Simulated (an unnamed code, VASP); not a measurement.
## Zn36H2O37 in VASP and in the unnamed code

```
CELL_PARAMETERS angstrom
9.75000 0.00000 0.00000
0.00000 10.41400 0.00000
0.00000 0.00000 22.06736
ATOMIC_POSITIONS crystal
Zn 0.16667 0.00000 0.11329
Zn 0.00000 0.25000 0.15580
Zn 0.99911 0.00133 0.24273
Zn 0.16599 0.25422 0.28204
Zn 0.15964 0.00246 0.37159
Zn 0.99956 0.27182 0.39829
Zn 0.16667 0.50000 0.11329
Zn 0.00000 0.75000 0.15580
Zn 0.99922 0.50459 0.24256
Zn 0.16939 0.75296 0.28462
Zn 0.16442 0.50430 0.37299
Zn 0.00038 0.76851 0.40007
Zn 0.50000 0.00000 0.11329
Zn 0.33333 0.25000 0.15580
Zn 0.33306 0.00310 0.24195
Zn 0.50038 0.25407 0.28188
Zn 0.50740 0.00170 0.37062
Zn 0.33349 0.27468 0.39727
Zn 0.50000 0.50000 0.11329
Zn 0.33333 0.75000 0.15580
Zn 0.33333 0.50308 0.24259
Zn 0.49768 0.75275 0.28384
Zn 0.50175 0.50504 0.37330
Zn 0.33230 0.73511 0.41969
Zn 0.83333 0.00000 0.11329
Zn 0.66667 0.25000 0.15580
Zn 0.66813 0.00168 0.24258
Zn 0.83342 0.25424 0.28247
Zn 0.83365 0.00060 0.37561
Zn 0.66651 0.27003 0.39825
Zn 0.83333 0.50000 0.11329
Zn 0.66667 0.75000 0.15580
Zn 0.66686 0.50395 0.24266
Zn 0.83231 0.75292 0.28398
Zn 0.83207 0.50435 0.37485
Zn 0.66001 0.76909 0.40256
O 0.16667 0.18850 0.11329
O 0.00000 0.43850 0.15580
O 0.99970 0.19113 0.24290
O 0.16600 0.44380 0.28421
O 0.16707 0.19246 0.37036
O 0.99958 0.44749 0.41306
O 0.16667 0.68850 0.11329
O 0.00000 0.93850 0.15580
O 0.00058 0.69411 0.24388
O 0.16743 0.94393 0.28481
O 0.16928 0.69505 0.37144
O 0.00087 0.94544 0.41473
O 0.50000 0.18850 0.11329
O 0.33333 0.43850 0.15580
O 0.33301 0.19229 0.24291
O 0.50013 0.44333 0.28420
O 0.49884 0.19175 0.37000
O 0.33281 0.45031 0.41202
O 0.50000 0.68850 0.11329
O 0.33333 0.93850 0.15580
O 0.33272 0.69220 0.24239
O 0.49945 0.94389 0.28398
O 0.49708 0.69435 0.36932
O 0.33376 0.94607 0.40941
O 0.83333 0.18850 0.11329
O 0.66667 0.43850 0.15580
O 0.66709 0.19135 0.24290
O 0.83326 0.44420 0.28497
O 0.83362 0.19130 0.37028
O 0.66585 0.44552 0.41311
O 0.83333 0.68850 0.11329
O 0.66667 0.93850 0.15580
O 0.66613 0.69332 0.24311
O 0.83350 0.94332 0.28565
O 0.83049 0.69469 0.37235
O 0.66633 0.94694 0.41434
O 0.37772 0.77582 0.49941
H 0.34288 0.71644 0.52946
H 0.33814 0.94437 0.45385
```

Alike in both runs: task single point; functional revPBE; dispersion D3(BJ); k mesh 1 × 1 × 1; occupations gaussian, width 0.03 eV; no spin polarisation.

|  | VASP | unnamed code |
| --- | --- | --- |
| version | VASP 6.6.1 | unnamed code |
| potentials or method | VASP PAW PBE potentials, release 64 (Zn, O, H) | scalar-relativistic, plane waves, PAW |
| plane-wave cutoff (eV) | 520 | 420 |
| valence electrons in the cell | 656 | 656 |

VASP gave:

| Property | Result |
| --- | --- |
| rms of the force components (eV/Å) | 0.323 |

**Question.** What did the unnamed code give for the same quantities?

**Answer.** rms of the force components (eV/Å): 0.330.

VASP's potentials were made for PBE, not for revPBE.

Cost of the runs:

- unnamed code: 7.5 s of wall time on 1 NVIDIA H100 GPU, with 4 threads of an AMD EPYC 7R13 (Zen 3).

Each run was timed once on a host shared with other jobs, which can slow it. A time includes anything else that the run computed. The unnamed code was a development build. These times show the scale of the cost.
